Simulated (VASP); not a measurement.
Input of a VASP 6.6.1 run:

INCAR

```
ALGO     = Normal         # electronic algorithm
EDIFF    = 1E-6           # SCF threshold, eV
ENCUT    = 600            # plane-wave cutoff, eV
GGA      = PE             # functional
GGA_COMPAT= F            
ISIF     = 2              # what is computed and relaxed
ISMEAR   = 0              # smearing method
LASPH    = T              # aspherical terms in the spheres
LCHARG   = F              # write CHGCAR
LREAL    = F              # projectors in reciprocal space
LWAVE    = F              # write WAVECAR
NBANDS   = 115            # bands
NELM     = 120            # most SCF steps
PREC     = Accurate       # precision mode
SIGMA    = 0.1            # smearing width, eV
```

File KPOINTS:

```
k-points
0
Gamma
  2 2 2
```

File POSCAR:

```
Ba2Tl5V3O12
1.0
    6.6611385016      0.0514924605      0.0148583644
    2.8669490385      8.3540753872     -0.0077134479
    2.6799612865      2.4567498081      9.1752506016
Ba V Tl O
2 3 5 12
Direct
    0.8034832020      0.0461298167      0.0235749107
    0.2123873865      0.9512470355      0.3399949044
    0.7459164412      0.7079433101      0.3358745376
    0.2595045987      0.2655098567      0.0316587029
    0.0406588307      0.0773858029      0.6615025114
    0.2567489842      0.3986764557      0.3498565999
    0.5901728221      0.3492980496      0.6053904898
    0.5725962118      0.8816283482      0.6692625347
    0.7455078384      0.4958282271      0.1165707637
    0.1176344864      0.6423728312      0.7422206580
    0.2838772920      0.0977328139      0.5420570402
    0.8547754288      0.4955377752      0.3436535527
    0.4025530480      0.2044363024      0.1723505743
    0.8845296162      0.0542549296      0.5596864643
    0.1398133568      0.4792307351      0.9881463457
    0.5473530444      0.7363708027      0.4877160022
    0.9053416178      0.2431983241      0.7336908780
    0.6152030377      0.8002680872      0.1887400851
    0.0557148091      0.1641154652      0.1013994208
    0.0823346072      0.9041464981      0.8073883102
    0.4414310875      0.1999451951      0.8911841043
    0.9424622535      0.8047433372      0.3080806095
```

Potentials or basis: VASP PAW PBE potentials, release 64 (Ba_sv, V_sv, Tl_d, O).

Launch:

```bash
$ cat potpaw_PBE.64/Ba_sv/POTCAR potpaw_PBE.64/V_sv/POTCAR potpaw_PBE.64/Tl_d/POTCAR potpaw_PBE.64/O/POTCAR > POTCAR
$ mpirun -np 1 vasp_std > vasp.out
```

Question: What does it give for the pressure?

Answer: 0.5 GPa.

Question: Predict the largest force.

Answer: 0.185 eV/Å.

Forces in eV/Å, atoms in the order of the input:
```
Ba   0.019 -0.013 -0.007
Ba   0.002 -0.015  0.043
V    0.003 -0.033  0.032
V   -0.041  0.045  0.010
V    0.034 -0.013 -0.002
Tl   0.008  0.000  0.003
Tl  -0.007  0.001 -0.002
Tl   0.005  0.004  0.007
Tl  -0.004 -0.001 -0.003
Tl   0.004  0.003  0.001
O    0.116  0.008 -0.071
O    0.011 -0.127  0.011
O    0.094  0.052  0.103
O   -0.152 -0.013 -0.044
O   -0.024  0.127 -0.031
O   -0.029  0.016  0.127
O   -0.020  0.169  0.025
O   -0.093 -0.048 -0.098
O   -0.063  0.024  0.019
O    0.031 -0.133  0.062
O    0.032 -0.077 -0.166
O    0.074  0.022 -0.018
```

Caveat: the k points lie up to 0.51 Å⁻¹ apart.

The PBE single point behind this (22 atoms in its input) took 21 min on one MPI rank of Intel Xeon Platinum 8375C (Ice Lake). The host was shared, so the time is rough.
